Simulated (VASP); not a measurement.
# Bi2Te2O in VASP: a series of runs

Runs on Bi2Te2O. Level: PBE. Tasks: single point.

Everything below comes from runs of VASP 6.6.1. Logs are shortened: lines on timing, memory, paths and dates and some standing lists are left out, and cuts for length are marked.

**1. The cell of the first run**

The typed cell holds 10 atoms: a = 6.918 Å, b = 6.918 Å, c = 8.312 Å, α = 90.00°, β = 90.00°, γ = 90.00°.

The cell was generated, and may not be a known phase.

**2. Single point, PBE**

Input file INCAR:

```
PREC = Accurate
ENCUT = 520
EDIFF = 1E-6
ISMEAR = 0
SIGMA = 0.15
LREAL = False
LASPH = True
NELM = 100
ALGO = Normal
ISIF = 2
LWAVE = False
LCHARG = False
GGA = PE
NBANDS = 59
```

Input file KPOINTS:

```
regular mesh
0
Gamma
  2 2 2
```

Input file POSCAR:

```
Bi2Te2O
1.0
    6.9175264065      0.0000000000      0.0000000000
    0.0000000000      6.9175264065      0.0000000000
    0.0000000000      0.0000000000      8.3124771241
Bi Te O
4 4 2
Direct
    0.2500000000      0.7500000000      0.0000000000
    0.7500000000      0.2500000000      0.0000000000
    0.7500000000      0.7500000000      0.0000000000
    0.2500000000      0.2500000000      0.0000000000
    0.0000000000      0.0000000000      0.2513546516
    0.5000000000      0.5000000000      0.2513546516
    0.5000000000      0.5000000000      0.7486453484
    0.0000000000      0.0000000000      0.7486453484
    0.5000000000      0.0000000000      0.9998813577
    0.0000000000      0.5000000000      0.0001186423
```

Potentials or basis: VASP PAW PBE potentials, release 64 (Bi_d, Te, O).

Started as:

```console
$ cat potpaw_PBE.64/Bi_d/POTCAR potpaw_PBE.64/Te/POTCAR potpaw_PBE.64/O/POTCAR > POTCAR
$ mpirun -np 1 vasp_std > vasp.out
```

OUTCAR:

```text
PREC = Accurate
   ENCUT = 520
   EDIFF = 1E-6
   ISMEAR = 0
   LREAL = False
   LASPH = True
   NELM = 100
   ISIF = 2
   GGA = PE

 ion  position               nearest neighbor table
   1  0.250  0.750  0.000-   9 2.45  10 2.45   7 3.22   8 3.22   5 3.22   6 3.22   3 3.46   4 3.46
                             4 3.46   3 3.46
   2  0.750  0.250  0.000-   9 2.45  10 2.45   7 3.22   8 3.22   5 3.22   6 3.22   3 3.46   4 3.46
                             3 3.46   4 3.46
   3  0.750  0.750  0.000-   9 2.45  10 2.45   7 3.22   8 3.22   5 3.22   6 3.22   1 3.46   2 3.46
                             2 3.46   1 3.46
   4  0.250  0.250  0.000-   9 2.45  10 2.45   7 3.22   8 3.22   5 3.22   6 3.22   1 3.46   2 3.46
                             1 3.46   2 3.46
   5  0.000  0.000  0.251-   1 3.22   2 3.22   3 3.22   4 3.22
   6  0.500  0.500  0.251-   1 3.22   2 3.22   3 3.22   4 3.22
   7  0.500  0.500  0.749-   1 3.22   2 3.22   3 3.22   4 3.22
   8  0.000  0.000  0.749-   1 3.22   2 3.22   3 3.22   4 3.22
   9  0.500  0.000  1.000-   1 2.45   2 2.45   3 2.45   4 2.45
  10  0.000  0.500  0.000-   1 2.45   2 2.45   3 2.45   4 2.45

  LATTYP: Found a simple tetragonal cell.
 ALAT       =     6.9175264065
 C/A-ratio  =     1.2016545562

  Lattice vectors:

 A1 = (   6.9175264065,   0.0000000000,   0.0000000000)
 A2 = (   0.0000000000,   6.9175264065,   0.0000000000)
 A3 = (   0.0000000000,   0.0000000000,   8.3124771241)

Analysis of symmetry for initial positions (statically):
=====================================================================
 Subroutine PRICEL returns:
 Original cell was already a primitive cell.

 Routine SETGRP: Setting up the symmetry group for a
 simple tetragonal supercell.

 Subroutine GETGRP returns: Found 16 space group operations
 (whereof  8 operations were pure point group operations)
 out of a pool of 16 trial point group operations.

The static configuration has the point symmetry D_2d.
 The point group associated with its full space group is D_4h.

Analysis of symmetry for dynamics (positions and initial velocities):
=====================================================================
 Subroutine PRICEL returns:
 Original cell was already a primitive cell.

 Routine SETGRP: Setting up the symmetry group for a
 simple tetragonal supercell.

 Subroutine GETGRP returns: Found 16 space group operations
 (whereof  8 operations were pure point group operations)
 out of a pool of 16 trial point group operations.
[... 107 lines left out ...]
   POTIM  = 0.5000    time-step for ionic-motion
   TEBEG  =    0.0;   TEEND  =   0.0 temperature during run
   PSTRESS=    0.0 pullay stress
   NELECT =      96.0000    total number of electrons
   NUPDOWN=      -1.0000    fix difference up-down
   EMIN   =  10.00;   EMAX   =-10.00  energy-range for DOS
   EFERMI =   0.00;   METHOD = LEGACY
   ISMEAR =     0;   SIGMA  =   0.15  broadening in eV -4-tet -1-fermi 0-gaus
   EFERMI_NEDOS =   21; number of points for ismear=-14 and -15
   IALGO  =     38    algorithm
   IMIX   =      4    mixing-type and parameters
     AMIX     =   0.40;   BMIX     =  1.00
     AMIX_MAG =   1.60;   BMIX_MAG =  1.00
  volume/ion in A,a.u.               =      39.78       268.43
  Fermi-wavevector in a.u.,A,eV,Ry     =   1.019267  1.926135 14.135158  1.038905
  Thomas-Fermi vector in A             =   2.152771
   LORBIT       =      0    0 simple, 1 ext, 2 COOP (PROOUT), +10 PAW based schemes
   GGA     = PE    functional components
   LHFCALC =     F    Hartree Fock is set to
   AEXX    =    0.0000 exact exchange contribution
   IVDW    =     0    specifies the selected vdW correction
   LEPSILON=     F    determine dielectric tensor
   LRPA    =     F    only Hartree local field effects (RPA)
 non-spin polarized calculation
 Gauss-broadening in eV      SIGMA  =   0.15
  energy-cutoff  :      520.00
  volume of cell :      397.77
 maximum number of plane-waves:     10732
 NGX is ok and might be reduce to    54
   NGX = 25   NGY = 25   NGZ = 31

 number of electron      95.9999981 magnetization

 Free energy of the ion-electron system (eV)
  ---------------------------------------------------
  ext. energy  EPLUGINS =         0.00000000
  ---------------------------------------------------
  free energy    TOTEN  =       -41.27445495 eV

  energy without entropy =      -41.21834122  energy(sigma->0) =      -41.24639808

 E-fermi :   2.5920     XC(G=0):  -7.5063

 val. band max:        2.5688845263   @ k =   0.5000   0.0000   0.5000
 cond. band min:       3.0905560435   @ k =   0.0000   0.0000   0.5000
 fundamental gap:      0.5216715172
 Fermi energy:         2.5920040067

 k-point     1 :       0.0000    0.0000    0.0000
  band No.  band energies     occupation
      1     -20.4919      2.00000
      2     -20.4698      2.00000
      3     -20.4308      2.00000
      4     -20.4308      2.00000
      5     -20.4193      2.00000
      6     -20.3992      2.00000
[... 361 lines left out ...]
     58       6.3048      0.00000
     59       6.7168      0.00000

------------------------ aborting loop because EDIFF is reached ----------------------------------------

  FORCE on cell =-STRESS in cart. coord.  units (eV):
  Direction    XX          YY          ZZ          XY          YZ          ZX
  --------------------------------------------------------------------------------------
  -------------------------------------------------------------------------------------
  Total        0.0969263      0.0969263      0.1520107      0.0000000      0.0000000      0.0000000
  in kB        0.3904092      0.3904092      0.6122836      0.0000000      0.0000000      0.0000000
  external PRESSURE =       0.4643674 kB  Pullay stress =       0.0000000 kB

 VOLUME and BASIS-vectors are now :
 -----------------------------------------------------------------------------
  energy-cutoff  :      520.00
  volume of cell :      397.77
      direct lattice vectors                 reciprocal lattice vectors
     6.917526407  0.000000000  0.000000000     0.144560344  0.000000000  0.000000000
     0.000000000  6.917526407  0.000000000     0.000000000  0.144560344  0.000000000
     0.000000000  0.000000000  8.312477124     0.000000000  0.000000000  0.120301083

 POSITION                                       TOTAL-FORCE (eV/Angst)
 -----------------------------------------------------------------------------------
      1.72938      5.18814      0.00000        -0.000000     -0.000000      0.000000
      5.18814      1.72938      0.00000        -0.000000      0.000000      0.000000
      5.18814      5.18814      0.00000        -0.000000     -0.000000      0.000000
      1.72938      1.72938      0.00000         0.000000      0.000000      0.000000
      0.00000      0.00000      2.08938         0.000000      0.000000     -0.010010
      3.45876      3.45876      2.08938         0.000000      0.000000     -0.010010
      3.45876      3.45876      6.22310         0.000000      0.000000      0.010010
      0.00000      0.00000      6.22310         0.000000      0.000000      0.010010
      3.45876      0.00000      8.31149         0.000000      0.000000      0.002100
      0.00000      3.45876      0.00099         0.000000      0.000000     -0.002100
 -----------------------------------------------------------------------------------
    total drift:                                0.000000      0.000000      0.000000

  FREE ENERGIE OF THE ION-ELECTRON SYSTEM (eV)
  ---------------------------------------------------
  free  energy   TOTEN  =       -41.2744549477 eV

  energy  without entropy=      -41.2183412177  energy(sigma->0) =      -41.24639808
```

OSZICAR:

```text
N       E                     dE             d eps       ncg     rms          rms(c)
DAV:   1     0.987964462765E+03    0.98796E+03   -0.44025E+04   724   0.154E+03
DAV:   2     0.854549251425E+02   -0.90251E+03   -0.87195E+03   797   0.400E+02
DAV:   3    -0.400903847013E+02   -0.12555E+03   -0.12235E+03   928   0.174E+02
DAV:   4    -0.461259594016E+02   -0.60356E+01   -0.59499E+01   813   0.394E+01
DAV:   5    -0.464115624831E+02   -0.28560E+00   -0.28535E+00  1024   0.836E+00    0.142E+01
DAV:   6    -0.415630832273E+02    0.48485E+01   -0.27289E+01   975   0.259E+01    0.859E+00
DAV:   7    -0.412946429481E+02    0.26844E+00   -0.43995E+00   738   0.760E+00    0.415E+00
DAV:   8    -0.412837142027E+02    0.10929E-01   -0.91806E-01   826   0.340E+00    0.140E+00
DAV:   9    -0.412703856349E+02    0.13329E-01   -0.52578E-02   989   0.129E+00    0.456E-01
DAV:  10    -0.412739190617E+02   -0.35334E-02   -0.20694E-02   781   0.511E-01    0.930E-02
DAV:  11    -0.412743422772E+02   -0.42322E-03   -0.10670E-03  1021   0.136E-01    0.505E-02
DAV:  12    -0.412744584378E+02   -0.11616E-03   -0.23050E-04   802   0.630E-02    0.227E-02
DAV:  13    -0.412744557863E+02    0.26515E-05   -0.17282E-05   781   0.217E-02    0.121E-02
DAV:  14    -0.412744546822E+02    0.11040E-05   -0.17842E-05   658   0.166E-02    0.638E-03
DAV:  15    -0.412744549477E+02   -0.26542E-06   -0.86744E-07   471   0.556E-03
   1 F= -.41274455E+02 E0= -.41246398E+02  d E =-.561137E-01
```

It took 1.8 min on 1 thread of Intel Xeon 6975P-C (Granite Rapids), shared host; peak memory 0.51 GiB.

Results:

```yaml
Free_energy: -41.2745 eV
Pressure: 0.0 GPa
Largest_force: 0.010 eV/Å
Band_gap_on_the_k_mesh: zero (bands 48 and 49 overlap by 0.14 eV)
```

Forces in eV/Å, atoms in the order of the input:
```
Bi   0.000  0.000  0.000
Bi   0.000  0.000  0.000
Bi   0.000  0.000  0.000
Bi   0.000  0.000  0.000
Te   0.000  0.000 -0.010
Te   0.000  0.000 -0.010
Te   0.000  0.000  0.010
Te   0.000  0.000  0.010
O    0.000  0.000  0.002
O    0.000  0.000 -0.002
```

Levels at points of the mesh, in eV from the Fermi level:
| k point | band 45 | band 46 | band 47 | band 48 | band 49 | band 50 | band 51 | band 52 |
| --- | --- | --- | --- | --- | --- | --- | --- | --- |
| (0.00, 0.00, 0.00) | -0.77 | -0.38 | -0.38 | -0.33 | -0.09 | 0.51 | 2.17 | 2.19 |
| (0.50, 0.00, 0.00) | -0.44 | -0.44 | -0.38 | -0.38 | 1.73 | 1.73 | 2.14 | 2.14 |
| (0.50, 0.50, 0.00) | -0.95 | -0.95 | -0.68 | -0.68 | 1.48 | 1.48 | 1.99 | 1.99 |
| (0.00, 0.00, 0.50) | -0.91 | -0.44 | -0.32 | -0.16 | -0.16 | 0.50 | 1.95 | 2.42 |
| (0.50, 0.00, 0.50) | -1.27 | -1.27 | -0.02 | -0.02 | 2.26 | 2.26 | 2.38 | 2.38 |
| (0.50, 0.50, 0.50) | -0.80 | -0.80 | -0.70 | -0.70 | 1.06 | 1.06 | 2.06 | 2.06 |

Caveat: the k points lie up to 0.45 Å⁻¹ apart; spin-orbit coupling is left out, which moves the levels of the heavy elements; this functional lacks dispersion, which binds layers or chains, so the pressure and a relaxed spacing across them are unreliable.

**3. Single point, PBE**

Input file INCAR:

```
SYSTEM = Bi2Te2O
  ALGO = Normal
  EDIFF = 1E-6
  ENCUT = 520
  GGA = PE
  ISIF = 2
  ISMEAR = 0
  LASPH = .TRUE.
  LCHARG = .FALSE.
  LREAL = .FALSE.
  LWAVE = .FALSE.
  NBANDS = 32
  NELM = 60
  PREC = Accurate
  SIGMA = 0.1
```

Input file KPOINTS:

```
k-points
0
G
  6 6 4
  0 0 0
```

Input file POSCAR:

```
Bi2Te2O
1.0
    4.8755712923      0.0000000000      0.0000000000
    0.0000000000      4.8755712923      0.0000000000
    0.0000000000      0.0000000000      8.3137758068
Bi Te O
2 2 1
Direct
    0.5000000000      0.0000000000      0.0000000000
    0.0000000000      0.5000000000      0.0000000000
    0.0000000000      0.0000000000      0.2541633327
    0.0000000000      0.0000000000      0.7458366673
    0.5000000000      0.5000000000      0.0000000000
```

Potentials or basis: VASP PAW PBE potentials, release 64 (Bi_d, Te, O).

Started as:

```console
$ cat potpaw_PBE.64/Bi_d/POTCAR potpaw_PBE.64/Te/POTCAR potpaw_PBE.64/O/POTCAR > POTCAR
$ mpirun -np 1 vasp_std > vasp.out
```

Wall time 76 s (1 thread of Intel Xeon 6975P-C (Granite Rapids), shared host); peak memory 0.38 GiB.

Results (log left out):

| Item | Value |
| --- | --- |
| Free energy | -20.6842 eV |
| Pressure | 0.0 GPa |
| Largest force | 0.008 eV/Å |
| Band gap on the k mesh | zero (bands 24 and 25 overlap by 0.34 eV) |

Forces on the atoms (eV/Å):
```
Bi   0.000  0.000  0.000
Bi   0.000  0.000  0.000
Te   0.000  0.000  0.008
Te   0.000  0.000 -0.008
O    0.000  0.000  0.000
```

Levels at points of the mesh, in eV from the Fermi level:
| k point | band 21 | band 22 | band 23 | band 24 | band 25 | band 26 | band 27 | band 28 |
| --- | --- | --- | --- | --- | --- | --- | --- | --- |
| (0.00, 0.00, 0.00) | -1.26 | -0.82 | -0.72 | -0.72 | 0.51 | 2.13 | 2.13 | 2.40 |
| (0.50, 0.00, 0.00) | -1.56 | -1.11 | -0.95 | -0.60 | 1.52 | 1.91 | 2.03 | 2.60 |
| (0.50, 0.50, 0.00) | -2.01 | -0.42 | -0.42 | -0.42 | -0.04 | 2.07 | 3.33 | 3.33 |
| (0.00, 0.00, 0.50) | -1.57 | -0.85 | -0.85 | -0.34 | 0.50 | 1.93 | 2.37 | 2.37 |
| (0.50, 0.00, 0.50) | -1.75 | -1.62 | -0.73 | -0.68 | 1.06 | 1.97 | 2.26 | 2.88 |
| (0.50, 0.50, 0.50) | -1.99 | -1.15 | -0.41 | -0.17 | -0.17 | 2.82 | 2.82 | 3.25 |

Caveat: spin-orbit coupling is left out, which moves the levels of the heavy elements; this functional lacks dispersion, which binds layers or chains, so the pressure and a relaxed spacing across them are unreliable.

The gap in the log of VASP goes by the Fermi energy; the results here count the filled bands.